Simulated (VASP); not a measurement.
Input of a VASP 6.6.1 run:

INCAR

```
SYSTEM = SnO2
PREC = Accurate ; ENCUT = 520
EDIFF = 1E-6 ; ISMEAR = 0
SIGMA = 0.05 ; LREAL = .FALSE.
LASPH = .TRUE. ; NELM = 80
ALGO = Normal ; ISIF = 2
LWAVE = .FALSE. ; LCHARG = .TRUE.
GGA = PS ; IVDW = 12
LELF = .TRUE. ; LVHAR = .TRUE.
NBANDS = 35
```

KPOINTS

```
Automatic mesh
0
G
  12 12 4
  0 0 0
```

POSCAR

```
SnO2
1.0
    3.1515650761      0.0000000000      0.0000000000
   -1.5757825380      2.7293354175      0.0000000000
    0.0000000000      0.0000000000     10.0294849332
Sn O
2 4
Direct
   -0.1299075152      0.0000000000      0.5000000000
    0.1299075152      0.0000000000      0.0000000000
    0.5349147339      0.3333333333      0.4003665319
    0.7984185994      0.3333333333      0.0996334681
    0.2015814006      0.6666666667      0.5996334681
    0.4650852661      0.6666666667      0.9003665319
```

Potentials or basis: VASP PAW PBE potentials, release 64 (Sn_d, O).

Command:

```bash
$ cat potpaw_PBE.64/Sn_d/POTCAR potpaw_PBE.64/O/POTCAR > POTCAR
$ mpirun -np 1 vasp_std > vasp.out
```

(1) What does it give for the largest force?

(2) Estimate the dispersion energy per atom.

(3) Predict the pressure.

Answers

(1) 0.407 eV/Å.

(2) -0.158 eV.

(3) 4.5 GPa.

Caveat: the cell differs from its parent crystal (atoms displaced along a vibrational mode, the cell strained); the cell stands under pressure; the PAW data sets were made with another functional, which shifts forces and pressure a little.

Run time: the PBEsol+D3(BJ) single point behind this (6 atoms in its input) took 3.2 min of wall time on one MPI rank of Intel Xeon Platinum 8488C (Sapphire Rapids). The host was shared, so the time is rough.
